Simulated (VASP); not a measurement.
# Zn (I4_1/amd) in VASP: notebook, part 2 of 2

VASP 6.6.1. The steps go on from the part before.

## Step 3: Single point, PBEsol

This run uses another cell than the first one, of 16.10 Å³/atom.

INCAR reads:

```
PREC     = Accurate       # precision mode
ENCUT    = 500            # plane-wave cutoff, eV
EDIFF    = 1E-6           # SCF threshold, eV
ISMEAR   = 0              # smearing method
SIGMA    = 0.1            # smearing width, eV
LREAL    = F              # projectors in reciprocal space
LASPH    = T              # aspherical terms in the spheres
NELM     = 120            # most SCF steps
ALGO     = Normal         # electronic algorithm
ISIF     = 2              # what is computed and relaxed
LWAVE    = F              # write WAVECAR
LCHARG   = T              # write CHGCAR
GGA      = PS             # functional
LELF     = T              # ELF
LVHAR    = T            
NBANDS   = 19             # bands
GGA_COMPAT= F
```

KPOINTS reads:

```
Automatic mesh
0
Gamma
  8 8 8
```

POSCAR reads:

```
Zn
1.0
   -2.5400461230      2.5400461230      1.2473924985
    2.5400461230     -2.5400461230      1.2473924985
    2.5400461230      2.5400461230     -1.2473924985
Zn
2
Direct
    0.7500000000      0.2500000000      0.5000000000
    0.0000000000      0.0000000000      0.0000000000
```

Potentials or basis: VASP PAW PBE potentials, release 64 (Zn).

Started as:

```bash
cat potpaw_PBE.64/Zn/POTCAR > POTCAR
mpirun -np 1 vasp_std > vasp.out
```

It took 19 s on 1 thread of Intel Xeon 8481C, shared host; peak memory 0.17 GiB.

Results (log left out):

```yaml
Free_energy: -2.7321 eV
Pressure: 0.2 GPa
Band_gap_on_the_k_mesh: zero (bands 12 and 13 overlap by 6.53 eV)
```

Stress tensor (GPa, compression positive):
```
 0.33  0.00  0.00
 0.00  0.33  0.00
 0.00  0.00 -0.06
```

Levels at points of the mesh, in eV from the Fermi level:
```csv
k point,band 9,band 10,band 11,band 12,band 13,band 14,band 15,band 16
"(0.00, 0.00, 0.00)",-7.06,-6.97,-6.75,1.13,1.13,2.89,6.11,12.78
"(0.50, 0.00, 0.00)",-6.93,-6.75,-2.19,-1.09,2.45,3.70,4.64,6.74
"(0.50, 0.50, 0.00)",-6.99,-6.99,-6.36,-6.36,4.91,4.91,6.70,6.70
"(0.50, 0.50, 0.50)",-7.04,-7.04,-3.43,-3.43,-3.08,-3.08,15.18,15.18
```

Caveat: the PAW data sets were made with another functional, which shifts forces and pressure a little.

## Step 4: Single point, PBEsol

INCAR reads:

```
PREC = Accurate
ENCUT = 500
EDIFF = 1E-6
ISMEAR = 0
SIGMA = 0.1
LREAL = False
LASPH = True
NELM = 120
ALGO = Normal
ISIF = 2
LWAVE = False
LCHARG = True
GGA = PS
LELF = True
LVHAR = True
NBANDS = 19
GGA_COMPAT = False
```

KPOINTS reads:

```
regular mesh
0
Gamma
  8 8 8
```

POSCAR reads:

```
Zn
1.0
   -2.7216306546      2.7216306546      1.4347915614
    2.7216306546     -2.7216306546      1.4347915614
    2.7216306546      2.7216306546     -1.4347915614
Zn
2
Direct
    0.7500000000      0.2500000000      0.5000000000
    0.0000000000      0.0000000000      0.0000000000
```

Potentials or basis: VASP PAW PBE potentials, release 64 (Zn).

Started as:

```bash
cat potpaw_PBE.64/Zn/POTCAR > POTCAR
mpirun -np 1 vasp_std > vasp.out
```

OUTCAR:

```text
PREC = Accurate
   ENCUT = 500
   EDIFF = 1E-6
   ISMEAR = 0
   LREAL = False
   LASPH = True
   NELM = 120
   ISIF = 2
   GGA = PS

 ion  position               nearest neighbor table
   1  0.750  0.250  0.500-   2 2.81   2 2.81   2 2.81   2 2.81
   2  0.000  0.000  0.000-   1 2.81   1 2.81   1 2.81   1 2.81

  LATTYP: Found a body centered tetragonal cell.
 ALAT       =     5.4432613092
 C/A-ratio  =     0.5271808498

  Lattice vectors:

 A1 = (  -2.7216306546,   2.7216306546,   1.4347915614)
 A2 = (   2.7216306546,  -2.7216306546,   1.4347915614)
 A3 = (   2.7216306546,   2.7216306546,  -1.4347915614)

Analysis of symmetry for initial positions (statically):
=====================================================================
 Subroutine PRICEL returns:
 Original cell was already a primitive cell.

 Routine SETGRP: Setting up the symmetry group for a
 body centered tetragonal supercell.

 Subroutine GETGRP returns: Found 16 space group operations
 (whereof  8 operations were pure point group operations)
 out of a pool of 16 trial point group operations.

[... 156 lines left out ...]

 Free energy of the ion-electron system (eV)
  ---------------------------------------------------
  ext. energy  EPLUGINS =         0.00000000
  ---------------------------------------------------
  free energy    TOTEN  =        -2.33097478 eV

  energy without entropy =       -2.32706580  energy(sigma->0) =       -2.32902029

 E-fermi :   0.6898     XC(G=0): -10.0110

 val. band max:        0.6639928989   @ k =   0.5000   0.1250  -0.0000
 cond. band min:       0.7362399552   @ k =  -0.1250   0.1250   0.0000
 fundamental gap:      0.0722470563
 Fermi energy:         0.6898364564

 k-point     1 :       0.0000    0.0000    0.0000
  band No.  band energies     occupation
      1      -7.1721      2.00000
      2      -6.4658      2.00000
      3      -6.4503      2.00000
      4      -6.3707      2.00000
      5      -6.3281      2.00000
      6      -5.8749      2.00000
[... 505 lines left out ...]
      6      -5.9787      2.00000
[... 11 lines left out ...]
     18      10.7570      0.00000
     19      12.1122      0.00000

 [... further k-points ...]
[... 5 lines left out ...]
  --------------------------------------------------------------------------------------
  -------------------------------------------------------------------------------------
  Total       -1.9484154     -1.9484154     -2.9006929      0.0000000     -0.0000000      0.0000000
  in kB      -73.4319321    -73.4319321   -109.3213915      0.0000000     -0.0000000      0.0000000
  external PRESSURE =     -85.3950852 kB  Pullay stress =       0.0000000 kB

 VOLUME and BASIS-vectors are now :
 -----------------------------------------------------------------------------
  energy-cutoff  :      500.00
  volume of cell :       42.51
      direct lattice vectors                 reciprocal lattice vectors
    -2.721630655  2.721630655  1.434791561     0.000000000  0.183713392  0.348482674
     2.721630655 -2.721630655  1.434791561     0.183713392  0.000000000  0.348482674
     2.721630655  2.721630655 -1.434791561     0.183713392  0.183713392  0.000000000

 POSITION                                       TOTAL-FORCE (eV/Angst)
 -----------------------------------------------------------------------------------
      0.00000      2.72163      0.71740         0.000000     -0.000000      0.000000
      0.00000      0.00000      0.00000        -0.000000      0.000000     -0.000000
 -----------------------------------------------------------------------------------
    total drift:                                0.000000     -0.000000      0.000000

  FREE ENERGIE OF THE ION-ELECTRON SYSTEM (eV)
  ---------------------------------------------------
  free  energy   TOTEN  =        -2.3309747806 eV

  energy  without entropy=       -2.3270658041  energy(sigma->0) =       -2.32902029
```

Run time: 52 s. Hardware: 1 thread of Intel Xeon (Emerald Rapids), shared host; peak memory 0.18 GiB.

What came out:

| Item | Value |
| --- | --- |
| Free energy | -2.3310 eV |
| Pressure | -8.5 GPa |
| Band gap on the k mesh | zero (bands 12 and 13 overlap by 5.03 eV) |

Stress tensor (GPa, compression positive):
```
 -7.34   0.00   0.00
  0.00  -7.34   0.00
  0.00   0.00 -10.93
```

Caveat: the cell stands under tension; the PAW data sets were made with another functional, which shifts forces and pressure a little.

## Step 5: The runs side by side

```csv
task,cell,gap on the mesh (eV),pressure (GPa)
relaxation of cell and atoms,"relaxed from a = 4.108 Å, angles 97.0, 97.0, 139.1°, 2 atoms",none,0.2
single point,"a = 3.803 Å, angles 96.2, 96.2, 141.7°, 2 atoms",none,0.2
single point,"a = 4.108 Å, angles 97.0, 97.0, 139.1°, 2 atoms",none,-8.5
```

Alike in all rows: level PBEsol; potentials or basis VASP PAW PBE potentials, release 64 (Zn); no spin polarisation; k mesh 8 × 8 × 8; cutoff (eV) 500; smearing gaussian 0.1 eV.

Caveats: the PAW data sets were made with another functional, which shifts forces and pressure a little; the volume moved by over 15 % at a fixed basis, so the end points are rough (at least some runs); the cell stands under tension (at least some runs).

Total energies depend on the potentials used, so only differences within one code and one set of settings carry meaning.

The gap in the log of VASP goes by the Fermi energy; the results here count the filled bands.